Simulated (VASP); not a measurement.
# TiWC (an interface model) in VASP: a series of runs

The runs below take TiWC (an interface model) through single point, with PBE+D3(BJ).

All numbers are computed with VASP 6.6.1; they aren't measurements. Logs are shortened: lines on timing, memory, paths and dates and some standing lists are left out, and cuts for length are marked.

## Step 1: The cell of the first run

The cell holds layers of an interface, 12 atoms: a = 3.034 Å, b = 3.034 Å, c = 25.731 Å, α = 90.00°, β = 90.00°, γ = 90.00°.

## Step 2: Single point, PBE+D3(BJ)

The input, INCAR:

```
SYSTEM = TiWC
PREC = Accurate
ENCUT = 520
EDIFF = 1E-6
ISMEAR = 1
SIGMA = 0.1
LREAL = .False.
LASPH = .True.
NELM = 120
ALGO = Normal
ISIF = 2
LWAVE = .False.
LCHARG = .False.
LDIPOL = .True.
IDIPOL = 3
DIPOL = 0.5 0.5 0.457
GGA = PE
IVDW = 12
NBANDS = 72
GGA_COMPAT = .False.
NELMDL = -8
```

The input, KPOINTS:

```
Automatic mesh
0
Gamma
  8 8 1
  0 0 0
```

The input, POSCAR:

```
TiWC
1.0
    3.0339925239      0.0000000000      0.0000000000
    0.0000000000      3.0339925239      0.0000000000
    0.0000000000      0.0000000000     25.7307607268
Ti C W
4 4 4
Direct
    0.0000000000      0.0000000000      0.2331839336
    0.5000000000      0.5000000000      0.3172540742
    0.0000000000      0.0000000000      0.3992235446
    0.5000000000      0.5000000000      0.4804932153
    0.5000000000      0.5000000000      0.2331839336
    0.0000000000      0.0000000000      0.3147633744
    0.5000000000      0.5000000000      0.3994671927
    0.0000000000      0.0000000000      0.4832969052
    0.0000000000      0.0000000000      0.5633651908
    0.5000000000      0.5000000000      0.6245978949
    1.0000000000      0.0000000000      0.6900025351
    0.5000000000      0.5000000000      0.7502212659
```

Potentials or basis: VASP PAW PBE potentials, release 64 (Ti_sv, C, W_sv).

Command:

```console
$ cat potpaw_PBE.64/Ti_sv/POTCAR potpaw_PBE.64/C/POTCAR potpaw_PBE.64/W_sv/POTCAR > POTCAR
$ mpirun -np 1 vasp_std > vasp.out
```

OUTCAR:

```text
SYSTEM = TiWC
   PREC = Accurate
   ENCUT = 520
   EDIFF = 1E-6
   ISMEAR = 1
   LREAL = .False.
   LASPH = .True.
   NELM = 120
   ISIF = 2
   GGA = PE
   IVDW = 12
   NELMDL = -8
 IVDW          = 12

 ion  position               nearest neighbor table
   1  0.000  0.000  0.233-   6 2.10   5 2.15   5 2.15   5 2.15   5 2.15
   2  0.500  0.500  0.317-   7 2.12   6 2.15   6 2.15   6 2.15   6 2.15   5 2.16
   3  0.000  0.000  0.399-   7 2.15   7 2.15   7 2.15   7 2.15   8 2.16   6 2.17
   4  0.500  0.500  0.480-   7 2.08   8 2.15   8 2.15   8 2.15   8 2.15   9 3.02   9 3.02   9 3.02
                             9 3.02
   5  0.500  0.500  0.233-   1 2.15   1 2.15   1 2.15   1 2.15   2 2.16
   6  0.000  0.000  0.315-   1 2.10   2 2.15   2 2.15   2 2.15   2 2.15   3 2.17
   7  0.500  0.500  0.399-   4 2.08   2 2.12   3 2.15   3 2.15   3 2.15   3 2.15
   8  0.000  0.000  0.483-   9 2.06   4 2.15   4 2.15   4 2.15   4 2.15   3 2.16
   9  0.000  0.000  0.563-   8 2.06  10 2.66  10 2.66  10 2.66  10 2.66   4 3.02   4 3.02   4 3.02
                             4 3.02  11 3.26
  10  0.500  0.500  0.625-   9 2.66   9 2.66   9 2.66   9 2.66  11 2.73  11 2.73  11 2.73  11 2.73
                            12 3.23
  11  0.000  0.000  0.690-  12 2.65  12 2.65  12 2.65  12 2.65  10 2.73  10 2.73  10 2.73  10 2.73
                             9 3.26
  12  0.500  0.500  0.750-  11 2.65  11 2.65  11 2.65  11 2.65  10 3.23

  LATTYP: Found a simple tetragonal cell.
 ALAT       =     3.0339925239
 C/A-ratio  =     8.4808253561

  Lattice vectors:

 A1 = (   3.0339925239,   0.0000000000,   0.0000000000)
 A2 = (   0.0000000000,   3.0339925239,   0.0000000000)
 A3 = (   0.0000000000,   0.0000000000,  25.7307607268)

Analysis of symmetry for initial positions (statically):
=====================================================================
 Subroutine PRICEL returns:
 Original cell was already a primitive cell.

 Routine SETGRP: Setting up the symmetry group for a
 simple tetragonal supercell.

 Subroutine GETGRP returns: Found  8 space group operations
 (whereof  8 operations were pure point group operations)
 out of a pool of 16 trial point group operations.

The static configuration has the point symmetry C_4v.

Analysis of symmetry for dynamics (positions and initial velocities):
=====================================================================
 Subroutine PRICEL returns:
 Original cell was already a primitive cell.

 Routine SETGRP: Setting up the symmetry group for a
 simple tetragonal supercell.

 Subroutine GETGRP returns: Found  8 space group operations
[... 134 lines left out ...]
  volume/ion in A,a.u.               =      19.74       133.20
  Fermi-wavevector in a.u.,A,eV,Ry     =   1.305093  2.466268 23.174354  1.703267
  Thomas-Fermi vector in A             =   2.435985
   LORBIT       =      0    0 simple, 1 ext, 2 COOP (PROOUT), +10 PAW based schemes
   GGA     = PE    functional components
   LHFCALC =     F    Hartree Fock is set to
   AEXX    =    0.0000 exact exchange contribution
   IVDW    =    12    specifies the selected vdW correction
   LEPSILON=     F    determine dielectric tensor
   LRPA    =     F    only Hartree local field effects (RPA)
 non-spin polarized calculation
 Methfessel and Paxton  Order N= 1 SIGMA  =   0.10
  energy-cutoff  :      520.00
  volume of cell :      236.85
 maximum number of plane-waves:      6432
 NGX is ok and might be reduce to    24
   NGX = 11   NGY = 11   NGZ = 95

 dipolmoment           0.000000      0.000000     -0.002671 electrons x Angstroem

 number of electron     119.9999998 magnetization

 dipolmoment           0.000000      0.000000      0.003492 electrons x Angstroem

 Free energy of the ion-electron system (eV)
  ---------------------------------------------------
  ext. energy  EPLUGINS =         0.00000000
  ---------------------------------------------------
  free energy    TOTEN  =      -122.42038187 eV

  energy without entropy =     -122.42278744  energy(sigma->0) =     -122.42118373

 E-fermi :   4.5258     XC(G=0):  -8.6825

 val. band max:        4.5043305226   @ k =   0.0000   0.0000   0.0000
 cond. band min:       4.5733976526   @ k =   0.1250   0.0000   0.0000
 fundamental gap:      0.0690671299
 Fermi energy:         4.5258372079

 k-point     1 :       0.0000    0.0000    0.0000
  band No.  band energies     occupation
      1     -69.1820      2.00000
      2     -69.0806      2.00000
      3     -68.9713      2.00000
      4     -68.8702      2.00000
      5     -51.9486      2.00000
      6     -51.8483      2.00000
[... 1114 lines left out ...]
     71       8.2420      0.00000
     72       8.2483      0.00000

------------------------ aborting loop because EDIFF is reached ----------------------------------------

 vacuum level on the upper side and lower side of the slab       (xc-potential included)        -0.629        -0.498

 Edisp (eV)   -5.48746

 E8    (eV) :    -2.5935

  FORCE on cell =-STRESS in cart. coord.  units (eV):
  Direction    XX          YY          ZZ          XY          YZ          ZX
  --------------------------------------------------------------------------------------
  -------------------------------------------------------------------------------------
  Total       2.99573     2.99573     0.21530     0.00000     0.00000     0.00000
  in kB      20.26428    20.26428     1.45639     0.00000     0.00000     0.00000
  external pressure =       13.99 kB  Pullay stress =        0.00 kB

 VOLUME and BASIS-vectors are now :
 -----------------------------------------------------------------------------
  energy-cutoff  :      520.00
  volume of cell :      236.85
      direct lattice vectors                 reciprocal lattice vectors
     3.033992524  0.000000000  0.000000000     0.329598703  0.000000000  0.000000000
     0.000000000  3.033992524  0.000000000     0.000000000  0.329598703  0.000000000
     0.000000000  0.000000000 25.730760727     0.000000000  0.000000000  0.038863989

 POSITION                                       TOTAL-FORCE (eV/Angst)
 -----------------------------------------------------------------------------------
      0.00000      0.00000      6.00000        -0.000000      0.000000      1.512809
      1.51700      1.51700      8.16319         0.000000     -0.000000     -0.048077
      0.00000      0.00000     10.27233         0.000000      0.000000      0.017380
      1.51700      1.51700     12.36346         0.000000      0.000000     -0.055136
      1.51700      1.51700      6.00000         0.000000      0.000000     -1.395150
      0.00000      0.00000      8.09910         0.000000      0.000000     -0.058021
      1.51700      1.51700     10.27859         0.000000      0.000000     -0.015785
      0.00000      0.00000     12.43560         0.000000      0.000000     -0.065090
      0.00000      0.00000     14.49581         0.000000      0.000000      0.029642
      1.51700      1.51700     16.07138         0.000000      0.000000     -0.006922
      0.00000      0.00000     17.75429         0.000000      0.000000     -0.052613
      1.51700      1.51700     19.30376        -0.000000      0.000000      0.136963
 -----------------------------------------------------------------------------------
    total drift:                                0.000000     -0.000000     -0.000123

  FREE ENERGIE OF THE ION-ELECTRON SYSTEM (eV)
  ---------------------------------------------------
  free  energy   TOTEN  =      -127.9078433864 eV

  energy  without entropy=     -127.9102489510  energy(sigma->0) =     -127.90864524

 vacuum level on the upper side and lower side of the slab         8.198         8.336
```

OSZICAR:

```text
N       E                     dE             d eps       ncg     rms          rms(c)
DAV:   1     0.177348109241E+04    0.17735E+04   -0.67015E+04  2264   0.186E+03
DAV:   2     0.808996118547E+02   -0.16926E+04   -0.16539E+04  2192   0.603E+02
DAV:   3    -0.127400232969E+03   -0.20830E+03   -0.20262E+03  3096   0.190E+02
[... 35 lines left out ...]
DAV:  39    -0.122420368117E+03   -0.14207E-04   -0.52149E-06  1992   0.142E-02    0.750E-03
DAV:  40    -0.122420377984E+03   -0.98668E-05   -0.36797E-06  1976   0.949E-03    0.489E-03
DAV:  41    -0.122420380369E+03   -0.23852E-05   -0.22095E-06  1848   0.923E-03    0.251E-03
DAV:  42    -0.122420381370E+03   -0.10004E-05   -0.47916E-07  1536   0.379E-03    0.157E-03
DAV:  43    -0.122420381873E+03   -0.50297E-06   -0.59986E-07  1544   0.559E-03
   1 F= -.12790784E+03 E0= -.12790865E+03  d E =0.240556E-02
```

Run time: 22 min. Hardware: 1 thread of Oxide Virtual Turin-like, shared host; peak memory 0.42 GiB.

Results:

| Item | Value |
| --- | --- |
| Free energy | -127.9078 eV |
| Largest force | 1.513 eV/Å |
| Band gap on the k mesh | zero (bands 60 and 61 overlap by 0.39 eV) |
| Dispersion energy per atom | -0.457 eV |

Forces on the atoms (eV/Å):
```
Ti   0.000  0.000  1.513
Ti   0.000  0.000 -0.048
Ti   0.000  0.000  0.017
Ti   0.000  0.000 -0.055
C    0.000  0.000 -1.395
C    0.000  0.000 -0.058
C    0.000  0.000 -0.016
C    0.000  0.000 -0.065
W    0.000  0.000  0.030
W    0.000  0.000 -0.007
W    0.000  0.000 -0.053
W    0.000  0.000  0.137
```

Levels at points of the mesh, in eV from the Fermi level:
```
           k point  band 57  band 58  band 59  band 60  band 61  band 62  band 63  band 64
(0.00, 0.00, 0.00)    -0.03    -0.02    -0.02     0.21     0.39     0.39     0.60     0.79
(0.50, 0.00, 0.00)    -0.68    -0.64    -0.43    -0.36     0.31     0.78     1.29     1.31
(0.50, 0.50, 0.00)    -0.47    -0.21    -0.21     0.14     1.63     1.63     2.45     2.63
```

Caveat: spin-orbit coupling is left out, which moves the levels of the heavy elements.

## Step 3: Single point, PBE+D3(BJ)

The input, INCAR:

```
SYSTEM = TiWC
PREC = Accurate ; ENCUT = 520
EDIFF = 1E-6 ; ISMEAR = 1
SIGMA = 0.1 ; LREAL = .FALSE.
LASPH = .TRUE. ; NELM = 120
ALGO = Normal ; ISIF = 2
LWAVE = .FALSE. ; LCHARG = .FALSE.
LDIPOL = .TRUE. ; IDIPOL = 3
DIPOL = 0.5 0.5 0.457 ; GGA = PE
IVDW = 12 ; NBANDS = 72
GGA_COMPAT = .FALSE. ; NELMDL = -8
```

The input, KPOINTS:

```
regular mesh
0
G
  12 12 1
  0 0 0
```

The input, POSCAR:

```
TiWC
1.0
    3.0339925239      0.0000000000      0.0000000000
    0.0000000000      3.0339925239      0.0000000000
    0.0000000000      0.0000000000     25.7307607268
Ti C W
4 4 4
Direct
    0.0000000000      0.0000000000      0.2331839336
    0.5000000000      0.5000000000      0.3165845279
    0.0000000000      0.0000000000      0.3987051387
    0.5000000000      0.5000000000      0.4799372082
    0.5000000000      0.5000000000      0.2331839336
    0.0000000000      0.0000000000      0.3145146337
    0.5000000000      0.5000000000      0.3989269367
    0.0000000000      0.0000000000      0.4828210991
    0.0000000000      0.0000000000      0.5628365167
    0.5000000000      0.5000000000      0.6225313659
    1.0000000000      0.0000000000      0.6887125283
    0.5000000000      0.5000000000      0.7481560201
```

Potentials or basis: VASP PAW PBE potentials, release 64 (Ti_sv, C, W_sv).

Command:

```console
$ cat potpaw_PBE.64/Ti_sv/POTCAR potpaw_PBE.64/C/POTCAR potpaw_PBE.64/W_sv/POTCAR > POTCAR
$ mpirun -np 1 vasp_std > vasp.out
```

Wall time 36 min (1 thread of Oxide Virtual Turin-like, shared host); peak memory 0.54 GiB.

Results (log left out):

- Free energy: -127.9072 eV
- Largest force: 1.374 eV/Å
- Band gap on the k mesh: zero (bands 60 and 61 overlap by 0.56 eV)
- Dispersion energy per atom: -0.459 eV

Forces in eV/Å, atoms in the order of the input:
```
Ti   0.000  0.000  1.374
Ti   0.000  0.000 -0.020
Ti   0.000  0.000 -0.007
Ti   0.000  0.000  0.002
C    0.000  0.000 -1.371
C    0.000  0.000 -0.001
C    0.000  0.000  0.005
C    0.000  0.000 -0.023
W    0.000  0.000 -0.011
W    0.000  0.000 -0.004
W    0.000  0.000  0.002
W    0.000  0.000  0.053
```

Levels at points of the mesh, in eV from the Fermi level:
| k point | band 57 | band 58 | band 59 | band 60 | band 61 | band 62 | band 63 | band 64 |
| --- | --- | --- | --- | --- | --- | --- | --- | --- |
| (0.00, 0.00, 0.00) | -0.01 | -0.01 | 0.00 | 0.14 | 0.39 | 0.39 | 0.64 | 0.77 |
| (0.50, 0.00, 0.00) | -0.75 | -0.69 | -0.54 | -0.31 | 0.45 | 0.76 | 1.29 | 1.36 |
| (0.50, 0.50, 0.00) | -0.44 | -0.20 | -0.20 | 0.20 | 1.65 | 1.65 | 2.43 | 2.59 |

Caveat: spin-orbit coupling is left out, which moves the levels of the heavy elements.

The gap in the log of VASP goes by the Fermi energy; the results here count the filled bands.